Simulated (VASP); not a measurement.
# Nb (P-1) in VASP: single point with PBEsol-based global hybrid with 25 % exact exchange

Aim: the single point of Nb with PBEsol-based global hybrid with 25 % exact exchange.

Everything below comes from runs of VASP 6.6.1. Logs are shortened: lines on timing, memory, paths and dates and some standing lists are left out, and cuts for length are marked.

## 1. The cell of the first run

The typed cell holds 1 atom: a = 2.865 Å, b = 3.042 Å, c = 2.794 Å, α = 112.80°, β = 107.66°, γ = 113.21°.

## 2. Single point, PBEsol-based global hybrid with 25 % exact exchange

File POSCAR:

```
Nb
1.0
   -1.7149021743      1.6832341076      1.5609710942
    1.7311740482     -1.8440263153      1.6895298808
    1.4986602534      1.6477735397     -1.6861598463
Nb
1
Direct
    0.0000000000      0.0000000000      0.0000000000
```

File INCAR.step1:

```
ALGO = Normal ; EDIFF = 1E-5
ENCUT = 520 ; GGA = PE
ISIF = 2 ; ISMEAR = -1
KPAR = 4 ; LASPH = T
LCHARG = F ; LREAL = F
LWAVE = T ; NBANDS = 12
NELM = 80 ; PREC = Accurate
SIGMA = 0.05
```

File INCAR.step2:

```
AEXX = 0.25 ; ALGO = Normal
EDIFF = 1E-6 ; ENCUT = 520
GGA = PS ; ISIF = 2
ISMEAR = -1 ; ISTART = 1
KPAR = 4 ; LASPH = T
LCHARG = F ; LHFCALC = T
LREAL = F ; LWAVE = F
NBANDS = 12 ; NELM = 80
PREC = Accurate ; PRECFOCK = Normal
SIGMA = 0.05
```

File KPOINTS:

```
k-points
0
Gamma
  6 6 7
```

Potentials or basis: VASP PAW PBE potentials, release 64 (Nb_sv).

The run is started by

```bash
> cat potpaw_PBE.64/Nb_sv/POTCAR > POTCAR
> cp INCAR.step1 INCAR
> mpirun -np 4 vasp_std > vasp.out
> cp INCAR.step2 INCAR
> mpirun -np 4 vasp_std > vasp.out
```

OUTCAR:

```text
AEXX = 0.25
   EDIFF = 1E-6
   ENCUT = 520
   GGA = PS
   ISIF = 2
   ISMEAR = -1
   ISTART = 1
   LASPH = T
   LHFCALC = T
   LREAL = F
   NELM = 80
   PREC = Accurate
   PRECFOCK = Normal

 ion  position               nearest neighbor table
   1  0.000  0.000  0.000-

  LATTYP: Found a triclinic cell.
 ALAT       =     2.7936132912
 B/A-ratio  =     1.5571547312
 C/A-ratio  =     1.0257142208
 COS(alpha) =     0.0065499877
 COS(beta)  =     0.3033762909
 COS(gamma) =     0.8135899859

  Lattice vectors:

 A1 = (   1.4986602534,   1.6477735397,  -1.6861598463)
 A2 = (   3.0135923807,   3.1347548717,  -0.1218187176)
 A3 = (   1.7149021743,  -1.6832341076,  -1.5609710942)

Analysis of symmetry for initial positions (statically):
=====================================================================
 Subroutine PRICEL returns:
 Original cell was already a primitive cell.

 Routine SETGRP: Setting up the symmetry group for a
 triclinic supercell.

 Subroutine GETGRP returns: Found  2 space group operations
 (whereof  2 operations were pure point group operations)
 out of a pool of  2 trial point group operations.

The static configuration has the point symmetry S_2 .

Analysis of symmetry for dynamics (positions and initial velocities):
=====================================================================
 Subroutine PRICEL returns:
 Original cell was already a primitive cell.

 Routine SETGRP: Setting up the symmetry group for a
 triclinic supercell.

 Subroutine GETGRP returns: Found  2 space group operations
 (whereof  2 operations were pure point group operations)
 out of a pool of  2 trial point group operations.

The dynamic configuration has the point symmetry S_2 .

 Subroutine INISYM returns: Found  2 space group operations
 (whereof  2 operations are pure point group operations),
 and found     1 'primitive' translations

----------------------------------------------------------------------------------------

                                     Primitive cell

  volume of cell :      17.3841

  direct lattice vectors                    reciprocal lattice vectors
    -1.714902174  1.683234108  1.560971094     0.018715969  0.313566061  0.323062335
     1.731174048 -1.844026315  1.689529881     0.311222610  0.031766584  0.307658312
     1.498660253  1.647773540 -1.686159846     0.329171037  0.322115458  0.014286237

  length of vectors
     2.865448880  3.041694898  2.793613291     0.450603190  0.438773593  0.460777643

  position of ions in fractional coordinates (direct lattice)
     0.000000000  0.000000000  0.000000000

  ion indices of the primitive-cell ions
   primitive index   ion index
                 1           1

----------------------------------------------------------------------------------------

 KPOINTS: k-points

Automatic generation of k-mesh.
 Grid dimensions read from file:
 generate k-points for:    6    6    7

 Generating k-lattice:

  Cartesian coordinates                     Fractional coordinates (reciprocal lattice)
     0.003119328  0.052261010  0.053843723     0.166666667  0.000000000  0.000000000
     0.051870435  0.005294431  0.051276385    -0.000000000  0.166666667  0.000000000
     0.047024434  0.046016494  0.002040891    -0.000000000 -0.000000000  0.142857143

  Length of vectors
     0.075100532  0.073128932  0.065825378

  Shift w.r.t. Gamma in fractional coordinates (k-lattice)
     0.000000000  0.000000000  0.000000000

 Subroutine IBZKPT returns following result:
 ===========================================

 Found    128 irreducible k-points:

 Following reciprocal coordinates:
            Coordinates               Weight
  0.000000  0.000000  0.000000      1.000000
  0.166667  0.000000 -0.000000      2.000000
  0.333333  0.000000  0.000000      2.000000
  0.500000  0.000000  0.000000      1.000000
 -0.000000  0.166667  0.000000      2.000000
  0.166667  0.166667  0.000000      2.000000
[... 16 lines left out ...]
  0.333333 -0.000000  0.142857      2.000000
  0.500000  0.000000  0.142857      2.000000
 [... further k-points ...]
   k-points           NKPTS =    128   k-points in BZ     NKDIM =    252   number of bands    NBANDS=     12
   number of dos      NEDOS =    301   number of ions     NIONS =      1
   total plane-waves  NPLWV =  13824
   dimension x,y,z NGX =    24 NGY =   24 NGZ =   24
   dimension x,y,z NGXF=    48 NGYF=   48 NGZF=   48
   ions per type =               1
   NGX,Y,Z   is equivalent  to a cutoff of  13.92, 13.12, 14.28 a.u.
   NGXF,Y,Z  is equivalent  to a cutoff of  27.85, 26.23, 28.56 a.u.
 SYSTEM =  unknown system
   PREC   = accura    normal or accurate (medium, high low for compatibility)
   ISTART =      1    job   : 0-new  1-cont  2-samecut
   ICHARG =      0    charge: 1-file 2-atom 10-const
   ISPIN  =      1    spin polarized calculation?
   LNONCOLLINEAR =      F non collinear calculations
   LSORBIT =      F    spin-orbit coupling
   LASPH  =      T    aspherical Exc in radial PAW
   ENCUT  =  520.0 eV  38.22 Ry    6.18 a.u.   5.33  5.66  5.19*2*pi/ulx,y,z
   NELM   =     80;   NELMIN=  2; NELMDL=  0     # of ELM steps
   EDIFF  = 0.1E-05   stopping-criterion for ELM
   LREAL  =      F    real-space projection
   EDIFFG = 0.1E-04   stopping-criterion for IOM
   NSW    =      0    number of steps for IOM
   IBRION =     -1    ionic relax: 0-MD 1-quasi-New 2-CG
   NFREE  =      0    steps in history (QN), initial steepest desc. (CG)
   ISIF   =      2    stress and relaxation
   ISYM   =      3    0-nonsym 1-usesym 2-fastsym
   POTIM  = 0.5000    time-step for ionic-motion
   TEBEG  =    0.0;   TEEND  =   0.0 temperature during run
   PSTRESS=    0.0 pullay stress
   NELECT =      13.0000    total number of electrons
   NUPDOWN=      -1.0000    fix difference up-down
   EMIN   =  10.00;   EMAX   =-10.00  energy-range for DOS
   EFERMI =   0.00;   METHOD = LEGACY
   ISMEAR =    -1;   SIGMA  =   0.05  broadening in eV -4-tet -1-fermi 0-gaus
   EFERMI_NEDOS =   21; number of points for ismear=-14 and -15
   IALGO  =     38    algorithm
   IMIX   =      1    mixing-type and parameters
     AMIX     =   0.40;   BMIX     =  1.00
     AMIX_MAG =   1.60;   BMIX_MAG =  1.00
  volume/ion in A,a.u.               =      17.38       117.31
  Fermi-wavevector in a.u.,A,eV,Ry     =   1.485953  2.808044 30.042436  2.208057
  Thomas-Fermi vector in A             =   2.599300
   LORBIT       =      0    0 simple, 1 ext, 2 COOP (PROOUT), +10 PAW based schemes
   GGA     = PS    functional components
   LHFCALC =     T    Hartree Fock is set to
   PRECFOCK=normal    Normal, Fast or Accurate (Low or Medium for compatibility)
   ENCUT4O =  -1.0   cutoff for four orbital integrals eV
   NKREDX  =     1    reduce k-point grid by
   NKREDY  =     1    reduce k-point grid by
   NKREDZ  =     1    reduce k-point grid by
   AEXX    =    0.2500 exact exchange contribution
   HFSCREEN=    0.0000 screening length (either q_TF or 0.3 A-1)
   HFSCREENC=   0.0000 screening length for correlation (either q_TF or 0.3 A-1)
   ENCUTFOCK=  -1.0 apply spherical cutoff to Coloumb kernel
   IVDW    =     0    specifies the selected vdW correction
   LEPSILON=     F    determine dielectric tensor
   LRPA    =     F    only Hartree local field effects (RPA)
 non-spin polarized calculation
  energy-cutoff  :      520.00
  volume of cell :       17.38
 maximum number of plane-waves:       479
 NGX is ok and might be reduce to    24

 number of electron      13.0000000 magnetization

 Free energy of the ion-electron system (eV)
  ---------------------------------------------------
  ext. energy  EPLUGINS =         0.00000000
  ---------------------------------------------------
  free energy    TOTEN  =       -13.47707961 eV

  energy without entropy =      -13.47635335  energy(sigma->0) =      -13.47671648

 E-fermi :  11.4011     XC(G=0): -10.0434

 val. band max:       11.4010291544   @ k =  -0.0000   0.0000   0.1429
 cond. band min:      11.6100892094   @ k =  -0.0000  -0.3333   0.4286
 fundamental gap:      0.2090600549
 Fermi energy:        11.4011058066

 k-point     1 :       0.0000    0.0000    0.0000
  band No.  band energies     occupation
      1     -47.0845      2.00000
      2     -21.0067      2.00000
      3     -20.7926      2.00000
      4     -20.4184      2.00000
      5       4.0663      2.00000
      6      10.0882      2.00000
      7      10.9760      1.99959
      8      13.9746      0.00000
      9      16.4096      0.00000
     10      16.7093      0.00000
     11      25.7578      0.00000
     12      27.3250      0.00000

 k-point     2 :       0.1667    0.0000   -0.0000
  band No.  band energies     occupation
      1     -46.9775      2.00000
      2     -21.1768      2.00000
      3     -21.0195      2.00000
      4     -20.7644      2.00000
      5       5.3944      2.00000
      6      10.7635      1.99999
      7      12.2462      0.00000
      8      13.3868      0.00000
      9      14.8963      0.00000
     10      16.1715      0.00000
     11      27.1456      0.00000
     12      29.9595      0.00000

 k-point     3 :       0.3333    0.0000    0.0000
  band No.  band energies     occupation
      1     -46.7574      2.00000
      2     -22.2179      2.00000
      3     -21.3167      2.00000
      4     -20.7853      2.00000
      5       6.8683      2.00000
      6       9.8955      2.00000
      7      12.6808      0.00000
      8      15.3729      0.00000
      9      15.7287      0.00000
     10      16.9794      0.00000
     11      25.6278      0.00000
     12      28.3264      0.00000
[... 286 lines left out ...]
 k-point    23 :       0.3333   -0.0000    0.1429
  band No.  band energies     occupation
      1     -46.6479      2.00000
      2     -22.6050      2.00000
      3     -21.3721      2.00000
      4     -20.9636      2.00000
      5       7.4038      2.00000
      6       9.6631      2.00000
      7      12.4227      0.00000
      8      15.0640      0.00000
      9      16.1730      0.00000
     10      20.5631      0.00000
     11      25.7650      0.00000
     12      27.3261      0.00000

 k-point    24 :       0.5000    0.0000    0.1429
  band No.  band energies     occupation
      1     -46.6670      2.00000
      2     -22.4160      2.00000
      3     -21.5034      2.00000
      4     -21.0020      2.00000
      5       7.2802      2.00000
      6       9.7147      2.00000
      7      12.8534      0.00000
      8      15.0649      0.00000
      9      16.7484      0.00000
     10      20.0168      0.00000
     11      25.8147      0.00000
     12      26.0606      0.00000

 [... further k-points ...]

------------------------ aborting loop because EDIFF is reached ----------------------------------------

  FORCE on cell =-STRESS in cart. coord.  units (eV):
  Direction    XX          YY          ZZ          XY          YZ          ZX
  --------------------------------------------------------------------------------------
  -------------------------------------------------------------------------------------
  Total       -0.0172037     -0.2299905     -0.1114626      0.0325460      0.1648665      0.0078597
  in kB       -1.5855461    -21.1966824    -10.2727581      2.9995460     15.1946463      0.7243765
  external PRESSURE =     -11.0183289 kB  Pullay stress =       0.0000000 kB

 VOLUME and BASIS-vectors are now :
 -----------------------------------------------------------------------------
  energy-cutoff  :      520.00
  volume of cell :       17.38
      direct lattice vectors                 reciprocal lattice vectors
    -1.714902174  1.683234108  1.560971094     0.018715969  0.313566061  0.323062335
     1.731174048 -1.844026315  1.689529881     0.311222610  0.031766584  0.307658312
     1.498660253  1.647773540 -1.686159846     0.329171037  0.322115458  0.014286237

 POSITION                                       TOTAL-FORCE (eV/Angst)
 -----------------------------------------------------------------------------------
      0.00000      0.00000      0.00000        -0.000000      0.000000      0.000000
 -----------------------------------------------------------------------------------
    total drift:                                0.000000     -0.000001      0.000000

  FREE ENERGIE OF THE ION-ELECTRON SYSTEM (eV)
  ---------------------------------------------------
  free  energy   TOTEN  =       -13.4770796070 eV

  energy  without entropy=      -13.4763533524  energy(sigma->0) =      -13.47671648
```

Run time: 21 min. Hardware: 4 MPI ranks of Oxide Virtual Turin-like, shared host; peak memory 0.14 GiB.

What came out:

```
Free energy            : -13.4771 eV
Pressure               : -1.1 GPa
Band gap on the k mesh : zero (an odd number of electrons rules out a gap without spin polarisation)
```

Levels at points of the mesh, in eV from the Fermi level:
```tsv
k point	band 3	band 4	band 5	band 6	band 7	band 8	band 9	band 10
(0.00, 0.00, 0.00)	-32.19	-31.82	-7.33	-1.31	-0.43	2.57	5.01	5.31
(0.50, 0.00, 0.00)	-32.85	-32.17	-4.90	-2.09	3.73	4.23	4.67	8.39
(0.00, 0.50, 0.00)	-32.62	-32.16	-4.80	-2.68	3.22	5.03	5.43	7.65
(0.50, 0.50, 0.00)	-32.48	-31.89	-4.81	-2.89	1.51	5.53	6.26	7.40
```

Caveat: the k points lie up to 0.43 Å⁻¹ apart, too coarse for converged energies and pressures of a metal; the PAW data sets were made with another functional, which shifts forces and pressure a little.

The gap in the log of VASP goes by the Fermi energy; the results here count the filled bands.